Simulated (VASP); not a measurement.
Set up this calculation in VASP 6.6.1, as the native input.

```
Task                   : relaxation of the atoms
Functional             : PBE
Dispersion             : D3(BJ)
Potentials or basis    : VASP PAW PBE potentials, release 64 (Ge_d)
Cutoff                 : 520 eV
k mesh                 : 2 × 2 × 2
Occupations            : fermi-dirac, width 0.05 eV
Spin                   : no spin polarisation
Dipole correction      : no
Further INCAR settings : LREAL = Auto; ALGO = Normal; EDIFF = 1e-06; IBRION = 2; EDIFFG = -0.08; NSW = 45
```

The structure of Ge (a cell with a defect) lies in POSCAR:

```
Ge
1.0
    0.0000000000      5.6600000000      5.6600000000
    5.6600000000      0.0000000000      5.6600000000
    5.6600000000      5.6600000000      0.0000000000
Ge
17
Direct
    0.0000000000      0.0000000000      0.0000000000
    0.1250000000      0.1250000000      0.1250000000
    0.0000000000      0.0000000000      0.5000000000
    0.1250000000      0.1250000000      0.6250000000
    0.0000000000      0.5000000000      0.0000000000
    0.1250000000      0.6250000000      0.1250000000
    0.0000000000      0.5000000000      0.5000000000
    0.1250000000      0.6250000000      0.6250000000
    0.5000000000      0.0000000000      0.0000000000
    0.6250000000      0.1250000000      0.1250000000
    0.5000000000      0.0000000000      0.5000000000
    0.6250000000      0.1250000000      0.6250000000
    0.5000000000      0.5000000000      0.0000000000
    0.6250000000      0.6250000000      0.1250000000
    0.5000000000      0.5000000000      0.5000000000
    0.6250000000      0.6250000000      0.6250000000
    0.7476643000      0.7433790000      0.7442272000
```

The input as run:

INCAR

```
SYSTEM = Ge
PREC = Accurate
ENCUT = 520
EDIFF = 1E-6
ISMEAR = -1
SIGMA = 0.05
LREAL = Auto
LASPH = .TRUE.
NELM = 60
ALGO = Normal
ISIF = 2
LWAVE = .FALSE.
LCHARG = .FALSE.
GGA = PE
IVDW = 12
IBRION = 2
NSW = 45
EDIFFG = -0.08
KPAR = 2
```

KPOINTS

```
Automatic mesh
0
G
  2 2 2
  0 0 0
```

Potentials or basis: VASP PAW PBE potentials, release 64 (Ge_d).

The run is started by

```sh
$ cat potpaw_PBE.64/Ge_d/POTCAR > POTCAR
$ mpirun -np 4 vasp_std > vasp.out
```

It gave:

The energy gained by relaxing is 19.7 meV/atom. The ionic steps are 6, the pressure after relaxing is 8.2 GPa and the largest force after relaxing is 0.067 eV/Å. The band gap on the k mesh is zero (bands 119 and 120 overlap by 0.47 eV) and the dispersion energy per atom is -0.314 eV.

Caveat: the k points lie up to 0.48 Å⁻¹ apart; the relaxation stopped at a loose force limit of 0.08 eV/Å, so its end isn't a converged minimum.

It took 13 min on 4 MPI ranks on Intel(R) Xeon(R) 6975P-C (Granite Rapids), with other jobs on the host, peak memory 0.43 GiB a rank.
